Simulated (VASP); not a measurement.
# Be2N (R-3m) in VASP: further runs

Runs on Be2N. Level: PBE. Tasks: single point.

Everything below comes from runs of VASP 6.6.1. Logs are shortened: lines on timing, memory, paths and dates and some standing lists are left out, and cuts for length are marked.

## 1. The cell of the first run

It takes space group R-3m (No. 166, trigonal). Conventional cell: a = 3.431 Å, b = 3.431 Å, c = 6.580 Å, α = 90.00°, β = 90.00°, γ = 120.00°. Be (site symmetry 3m) has 4 N at 1.67 to 2.05 Å and 6 Be at 2.24 to 2.29 Å within 2.3 Å. Within 2.2 Å of N (site symmetry -3m) lie 8 Be at 1.67 to 2.05 Å.

The cell was generated, and may not be a known phase.

## 2. Single point, PBE

File INCAR:

```
SYSTEM = Be2N
PREC = Accurate ; ENCUT = 600
EDIFF = 1E-6 ; ISMEAR = 0
SIGMA = 0.1 ; LREAL = .FALSE.
LASPH = .TRUE. ; NELM = 120
ALGO = Normal ; ISIF = 2
LWAVE = .FALSE. ; LCHARG = .FALSE.
GGA = PE ; NBANDS = 12
GGA_COMPAT = .FALSE.
```

File KPOINTS:

```
Automatic mesh
0
G
  18 18 18
  0 0 0
```

File POSCAR:

```
Be2N
1.0
    1.7155120380      0.9904513369      2.1934345283
   -1.7155120380      0.9904513369      2.1934345283
    0.0000000000     -1.9809026738      2.1934345283
Be N
2 1
Direct
    0.2467435776      0.2467435776      0.2467435776
    0.7532564224      0.7532564224      0.7532564224
    0.5000000000      0.5000000000      0.5000000000
```

Potentials or basis: VASP PAW PBE potentials, release 64 (Be, N).

Run with:

```
$ cat potpaw_PBE.64/Be/POTCAR potpaw_PBE.64/N/POTCAR > POTCAR
$ mpirun -np 1 vasp_std > vasp.out
```

OUTCAR:

```text
SYSTEM = Be2N
   PREC = Accurate
   ENCUT = 600
   EDIFF = 1E-6
   ISMEAR = 0
   LREAL = .FALSE.
   LASPH = .TRUE.
   NELM = 120
   ISIF = 2
   GGA = PE

 ion  position               nearest neighbor table
   1  0.247  0.247  0.247-   3 1.67   3 2.05   3 2.05   3 2.05   2 2.24   2 2.24   2 2.24   2 2.29
                             2 2.29   2 2.29
   2  0.753  0.753  0.753-   3 1.67   3 2.05   3 2.05   3 2.05   1 2.24   1 2.24   1 2.24   1 2.29
                             1 2.29   1 2.29
   3  0.500  0.500  0.500-   1 1.67   2 1.67   1 2.05   2 2.05   1 2.05   1 2.05   2 2.05   2 2.05

  LATTYP: Found a trigonal (rhomboedric) cell.
 ALAT       =     2.9555254073
 COS(alpha) =     0.3261734155

  Lattice vectors:

 A1 = (   1.7155120380,   0.9904513369,   2.1934345283)
 A2 = (  -1.7155120380,   0.9904513369,   2.1934345283)
 A3 = (   0.0000000000,  -1.9809026738,   2.1934345283)

Analysis of symmetry for initial positions (statically):
=====================================================================
 Subroutine PRICEL returns:
 Original cell was already a primitive cell.

 Routine SETGRP: Setting up the symmetry group for a
 trigonal (rhombohedral) supercell.

 Subroutine GETGRP returns: Found 12 space group operations
 (whereof 12 operations were pure point group operations)
 out of a pool of 12 trial point group operations.

The static configuration has the point symmetry D_3d.

Analysis of symmetry for dynamics (positions and initial velocities):
=====================================================================
 Subroutine PRICEL returns:
 Original cell was already a primitive cell.

 Routine SETGRP: Setting up the symmetry group for a
 trigonal (rhombohedral) supercell.

 Subroutine GETGRP returns: Found 12 space group operations
 (whereof 12 operations were pure point group operations)
 out of a pool of 12 trial point group operations.

The dynamic configuration has the point symmetry D_3d.

 Subroutine INISYM returns: Found 12 space group operations
 (whereof 12 operations are pure point group operations),
 and found     1 'primitive' translations

----------------------------------------------------------------------------------------

                                     Primitive cell

  volume of cell :      22.3616

  direct lattice vectors                    reciprocal lattice vectors
     1.715512038  0.990451337  2.193434528     0.291458170  0.168273453  0.151968672
    -1.715512038  0.990451337  2.193434528    -0.291458170  0.168273453  0.151968672
     0.000000000 -1.980902674  2.193434528     0.000000000 -0.336546906  0.151968672

  length of vectors
     2.955525407  2.955525407  2.955525407     0.369267244  0.369267244  0.369267244

  position of ions in fractional coordinates (direct lattice)
     0.246743578  0.246743578  0.246743578
     0.753256422  0.753256422  0.753256422
     0.500000000  0.500000000  0.500000000

  ion indices of the primitive-cell ions
   primitive index   ion index
                 1           1
                 2           2
                 3           3

----------------------------------------------------------------------------------------

 KPOINTS: Automatic mesh

Automatic generation of k-mesh.
 Grid dimensions read from file:
 generate k-points for:   18   18   18

 Generating k-lattice:

  Cartesian coordinates                     Fractional coordinates (reciprocal lattice)
     0.016192121  0.009348525  0.008442704     0.055555556  0.000000000 -0.000000000
    -0.016192121  0.009348525  0.008442704     0.000000000  0.055555556 -0.000000000
     0.000000000 -0.018697050  0.008442704    -0.000000000 -0.000000000  0.055555556

  Length of vectors
     0.020514847  0.020514847  0.020514847

  Shift w.r.t. Gamma in fractional coordinates (k-lattice)
     0.000000000  0.000000000  0.000000000

 Subroutine IBZKPT returns following result:
 ===========================================

 Found    580 irreducible k-points:

 Following reciprocal coordinates:
            Coordinates               Weight
  0.000000  0.000000  0.000000      1.000000
  0.055556 -0.000000  0.000000      6.000000
  0.111111 -0.000000  0.000000      6.000000
  0.166667  0.000000  0.000000      6.000000
  0.222222  0.000000  0.000000      6.000000
  0.277778  0.000000  0.000000      6.000000
[... 16 lines left out ...]
 -0.277778  0.055556  0.000000     12.000000
 -0.222222  0.055556 -0.000000     12.000000
 [... further k-points ...]
   k-points           NKPTS =    580   k-points in BZ     NKDIM =    580   number of bands    NBANDS=     12
   number of dos      NEDOS =    301   number of ions     NIONS =      3
   total plane-waves  NPLWV =  13824
   dimension x,y,z NGX =    24 NGY =   24 NGZ =   24
   dimension x,y,z NGXF=    48 NGYF=   48 NGZF=   48
   ions per type =               2   1
   NGX,Y,Z   is equivalent  to a cutoff of  13.50, 13.50, 13.50 a.u.
   NGXF,Y,Z  is equivalent  to a cutoff of  27.00, 27.00, 27.00 a.u.
 SYSTEM =  Be2N
   PREC   = accura    normal or accurate (medium, high low for compatibility)
   ISTART =      0    job   : 0-new  1-cont  2-samecut
   ICHARG =      2    charge: 1-file 2-atom 10-const
   ISPIN  =      1    spin polarized calculation?
   LNONCOLLINEAR =      F non collinear calculations
   LSORBIT =      F    spin-orbit coupling
   LASPH  =      T    aspherical Exc in radial PAW
   ENCUT  =  600.0 eV  44.10 Ry    6.64 a.u.   5.90  5.90  5.90*2*pi/ulx,y,z
   NELM   =    120;   NELMIN=  2; NELMDL= -5     # of ELM steps
   EDIFF  = 0.1E-05   stopping-criterion for ELM
   LREAL  =      F    real-space projection
   EDIFFG = 0.1E-04   stopping-criterion for IOM
   NSW    =      0    number of steps for IOM
   IBRION =     -1    ionic relax: 0-MD 1-quasi-New 2-CG
   NFREE  =      0    steps in history (QN), initial steepest desc. (CG)
   ISIF   =      2    stress and relaxation
   ISYM   =      2    0-nonsym 1-usesym 2-fastsym
   POTIM  = 0.5000    time-step for ionic-motion
   TEBEG  =    0.0;   TEEND  =   0.0 temperature during run
   PSTRESS=    0.0 pullay stress
   NELECT =       9.0000    total number of electrons
   NUPDOWN=      -1.0000    fix difference up-down
   EMIN   =  10.00;   EMAX   =-10.00  energy-range for DOS
   EFERMI =   0.00;   METHOD = LEGACY
   ISMEAR =     0;   SIGMA  =   0.10  broadening in eV -4-tet -1-fermi 0-gaus
   EFERMI_NEDOS =   21; number of points for ismear=-14 and -15
   IALGO  =     38    algorithm
   IMIX   =      4    mixing-type and parameters
     AMIX     =   0.40;   BMIX     =  1.00
     AMIX_MAG =   1.60;   BMIX_MAG =  1.00
  volume/ion in A,a.u.               =       7.45        50.30
  Fermi-wavevector in a.u.,A,eV,Ry     =   1.208708  2.284127 19.877771  1.460975
  Thomas-Fermi vector in A             =   2.344308
   LORBIT       =      0    0 simple, 1 ext, 2 COOP (PROOUT), +10 PAW based schemes
   GGA     = PE    functional components
   LHFCALC =     F    Hartree Fock is set to
   AEXX    =    0.0000 exact exchange contribution
   IVDW    =     0    specifies the selected vdW correction
   LEPSILON=     F    determine dielectric tensor
   LRPA    =     F    only Hartree local field effects (RPA)
 non-spin polarized calculation
 Gauss-broadening in eV      SIGMA  =   0.10
  energy-cutoff  :      600.00
  volume of cell :       22.36
 maximum number of plane-waves:       761
   NGX = 11   NGY = 11   NGZ = 11

 number of electron       9.0000000 magnetization

 Free energy of the ion-electron system (eV)
  ---------------------------------------------------
  ext. energy  EPLUGINS =         0.00000000
  ---------------------------------------------------
  free energy    TOTEN  =       -15.65871668 eV

  energy without entropy =      -15.65457621  energy(sigma->0) =      -15.65664645

 E-fermi :   8.9037     XC(G=0): -11.1463

 val. band max:        8.9028416642   @ k =   0.3333   0.0556   0.0000
 cond. band min:       8.9039380970   @ k =  -0.2222   0.1111   0.0556
 fundamental gap:      0.0010964328
 Fermi energy:         8.9036862447

 k-point     1 :       0.0000    0.0000    0.0000
  band No.  band energies     occupation
      1     -10.4782      2.00000
      2       3.9746      2.00000
      3       4.2971      2.00000
      4       4.2971      2.00000
      5       6.3137      2.00000
      6       9.6494      0.00000
      7       9.6494      0.00000
      8      16.5375      0.00000
      9      19.5378      0.00000
     10      19.8762      0.00000
     11      19.8762      0.00000
     12      23.8061      0.00000

 k-point     2 :       0.0556   -0.0000    0.0000
  band No.  band energies     occupation
      1     -10.4470      2.00000
      2       3.7715      2.00000
      3       4.0111      2.00000
      4       4.2791      2.00000
      5       6.6154      2.00000
      6       9.7301      0.00000
      7       9.8492      0.00000
      8      16.5211      0.00000
      9      19.4084      0.00000
     10      19.4486      0.00000
     11      19.9562      0.00000
     12      24.0806      0.00000

 k-point     3 :       0.1111   -0.0000    0.0000
  band No.  band energies     occupation
      1     -10.3549      2.00000
      2       2.8782      2.00000
      3       3.8825      2.00000
      4       4.2304      2.00000
      5       7.1336      2.00000
      6       9.9611      0.00000
      7      10.3764      0.00000
      8      16.4626      0.00000
      9      18.5754      0.00000
     10      19.1551      0.00000
     11      20.1826      0.00000
     12      24.7182      0.00000
[... 286 lines left out ...]
 k-point    23 :      -0.2778    0.0556    0.0000
  band No.  band energies     occupation
      1      -9.7011      2.00000
      2      -0.2904      2.00000
      3       3.1755      2.00000
      4       3.8443      2.00000
      5       8.8638      1.42693
      6      11.4426      0.00000
      7      12.2690      0.00000
      8      15.8325      0.00000
      9      16.6897      0.00000
     10      19.4850      0.00000
     11      21.4554      0.00000
     12      22.6551      0.00000

 k-point    24 :      -0.2222    0.0556   -0.0000
  band No.  band energies     occupation
      1      -9.9332      2.00000
      2       0.6022      2.00000
      3       3.2831      2.00000
      4       3.9225      2.00000
      5       8.4445      2.00000
      6      11.0654      0.00000
      7      11.8499      0.00000
      8      16.1287      0.00000
      9      17.1001      0.00000
     10      19.1605      0.00000
     11      21.0986      0.00000
     12      23.4343      0.00000

 [... further k-points ...]

------------------------ aborting loop because EDIFF is reached ----------------------------------------

  FORCE on cell =-STRESS in cart. coord.  units (eV):
  Direction    XX          YY          ZZ          XY          YZ          ZX
  --------------------------------------------------------------------------------------
  -------------------------------------------------------------------------------------
  Total       -0.0093822     -0.0093822      0.0404463      0.0000000     -0.0000000     -0.0000000
  in kB       -0.6722217     -0.6722217      2.8979210      0.0000000     -0.0000000     -0.0000000
  external PRESSURE =       0.5178259 kB  Pullay stress =       0.0000000 kB

 VOLUME and BASIS-vectors are now :
 -----------------------------------------------------------------------------
  energy-cutoff  :      600.00
  volume of cell :       22.36
      direct lattice vectors                 reciprocal lattice vectors
     1.715512038  0.990451337  2.193434528     0.291458170  0.168273453  0.151968672
    -1.715512038  0.990451337  2.193434528    -0.291458170  0.168273453  0.151968672
     0.000000000 -1.980902674  2.193434528     0.000000000 -0.336546906  0.151968672

 POSITION                                       TOTAL-FORCE (eV/Angst)
 -----------------------------------------------------------------------------------
      0.00000      0.00000      1.62365         0.000000     -0.000000     -0.018889
      0.00000      0.00000      4.95666         0.000000      0.000000      0.018889
      0.00000      0.00000      3.29015        -0.000000      0.000000     -0.000000
 -----------------------------------------------------------------------------------
    total drift:                                0.000000      0.000000     -0.000000

  FREE ENERGIE OF THE ION-ELECTRON SYSTEM (eV)
  ---------------------------------------------------
  free  energy   TOTEN  =       -15.6587166833 eV

  energy  without entropy=      -15.6545762077  energy(sigma->0) =      -15.65664645
```

Run time: 79 s. Hardware: 1 thread of Intel Xeon 8481C, shared host; peak memory 0.28 GiB.

Results:

- Free energy: -15.6587 eV
- Pressure: 0.1 GPa
- Largest force: 0.019 eV/Å
- Band gap on the k mesh: zero (an odd number of electrons rules out a gap without spin polarisation)

Forces in eV/Å, atoms in the order of the input:
```
Be   0.000  0.000 -0.019
Be   0.000  0.000  0.019
N    0.000  0.000  0.000
```

Stress tensor (GPa, compression positive):
```
-0.07  0.00  0.00
 0.00 -0.07  0.00
 0.00  0.00  0.29
```

## 3. Single point, PBE, collinear spin, ferromagnetic start

This run uses another cell than the first one, of 7.65 Å³/atom.

File INCAR:

```
  PREC = Accurate
  ENCUT = 600
  EDIFF = 1E-6
  ISMEAR = 0
  SIGMA = 0.1
  LREAL = F
  LASPH = T
  NELM = 200
  ALGO = Normal
  ISIF = 2
  LWAVE = F
  LCHARG = T
  ISPIN = 2
  MAGMOM = 0 0 1
  LORBIT = 11
  GGA = PE
  LELF = T
  LVHAR = T
  NBANDS = 16
  GGA_COMPAT = F
```

File KPOINTS:

```
regular mesh
0
Gamma
  6 6 6
```

File POSCAR:

```
Be2N
1.0
    1.7434921600      1.0066056700      2.1785307200
   -1.7434921600      1.0066056700      2.1785307200
    0.0000000000     -2.0132113300      2.1785307200
Be N
2 1
Direct
    0.1819931500      0.1819931500      0.1819931500
    0.8180068500      0.8180068500      0.8180068500
    0.5000000000      0.5000000000      0.5000000000
```

Potentials or basis: VASP PAW PBE potentials, release 64 (Be, N).

Run with:

```
$ cat potpaw_PBE.64/Be/POTCAR potpaw_PBE.64/N/POTCAR > POTCAR
$ mpirun -np 1 vasp_std > vasp.out
```

Wall time 23 s (1 thread of Intel Xeon (Emerald Rapids), shared host); peak memory 0.15 GiB.

Results (log left out):

```yaml
Free_energy: -14.2854 eV
Pressure: -9.1 GPa
Largest_force: 2.130 eV/Å
Net_moment: 0.00 μB per cell
Valence_electrons_inside_the_program's_atomic_spheres: Be 1.00; N 3.60
```

Forces in eV/Å, atoms in the order of the input:
```
Be   0.000  0.000  2.130
Be   0.000  0.000 -2.130
N    0.000  0.000  0.000
```

Stress tensor (GPa, compression positive):
```
 -1.96   0.00   0.00
  0.00  -1.96   0.00
  0.00   0.00 -23.47
```

Levels at points of the mesh, in eV from the Fermi level:
Spin up:
```csv
k point,band 1,band 2,band 3,band 4,band 5,band 6,band 7,band 8,band 9
"(0.00, 0.00, 0.00)",-17.98,-4.12,-4.12,-2.12,-1.98,1.30,1.30,8.28,9.13
"(0.50, 0.00, 0.00)",-16.57,-9.96,-4.84,-2.89,1.02,2.96,6.16,6.58,7.69
"(0.50, 0.50, 0.00)",-15.66,-8.36,-7.74,-3.93,-2.81,2.36,6.02,6.88,10.03
"(0.50, 0.50, 0.50)",-15.12,-8.87,-5.38,-5.38,-0.34,-0.34,0.77,3.04,12.20
```
Spin down:
```
           k point  band 2  band 3  band 4  band 5  band 6  band 7
(0.00, 0.00, 0.00)   -4.12   -4.12   -2.12   -1.98    1.30    1.30
(0.50, 0.00, 0.00)   -9.96   -4.84   -2.89    1.02    2.96    6.16
(0.50, 0.50, 0.00)   -8.36   -7.74   -3.93   -2.81    2.36    6.02
(0.50, 0.50, 0.50)   -8.87   -5.38   -5.38   -0.34   -0.34    0.77
```

Caveat: the k points lie up to 0.38 Å⁻¹ apart; forces of over 1 eV/Å act on the atoms, so gaps and moduli don't describe the material at rest.

The gap in the log of VASP goes by the Fermi energy; the results here count the filled bands.